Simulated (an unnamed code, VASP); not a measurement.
## Two plane-wave programs on Ru

```xyz
2
Lattice="2.6895 0.0000 0.0000 -1.3448 2.3292 0.0000 0.0000 0.0000 4.2519" Properties=species:S:1:pos:R:3 pbc="T T T"
Ru    0.0000    1.5528    1.0630
Ru    1.3448    0.7764    3.1889
```

Alike in both runs: task relaxation of cell and atoms; functional PBEsol; k mesh 18 × 18 × 10; occupations fermi-dirac, width 0.15 eV; no spin polarisation.

|  | VASP | unnamed code |
| --- | --- | --- |
| version | VASP 6.6.1 | unnamed code |
| potentials or method | VASP PAW PBE potentials, release 64 (Ru_pv) | scalar-relativistic, plane waves, PAW |
| plane-wave cutoff (eV) | 600 | 420 |
| valence electrons in the cell | 28 | 32 |

```csv
,VASP,unnamed code,unnamed code less VASP
"gap on the k mesh at the Fermi level, each at its own relaxed structure (eV)",none,none,-
relaxed volume (Å³/atom),13.34,13.34,+0.003
relaxed length of the cell vector where the two differ most in proportion (Å),2.691,2.692,+0.0003
```

VASP's potentials were made for PBE, not for PBEsol. A gap of «none» marks a metal or a gap that the smearing closes. VASP's potentials hold 28 valence electrons a cell and the unnamed code's 32, so a difference there can come from the potentials and not from the codes.

How long it took:

- unnamed code: 28 s of wall time on 1 thread of an Arm Neoverse V2, started by `dft run input.yaml --threads 1 --pin off --max-ram 2560MiB --backend cpu --events-out ev --progress --plain --runs-dir out`.

Each run was timed once on a host shared with other jobs, which can slow it. The unnamed code's time covers its whole relaxation, of 5 steps. The unnamed code was a development build.
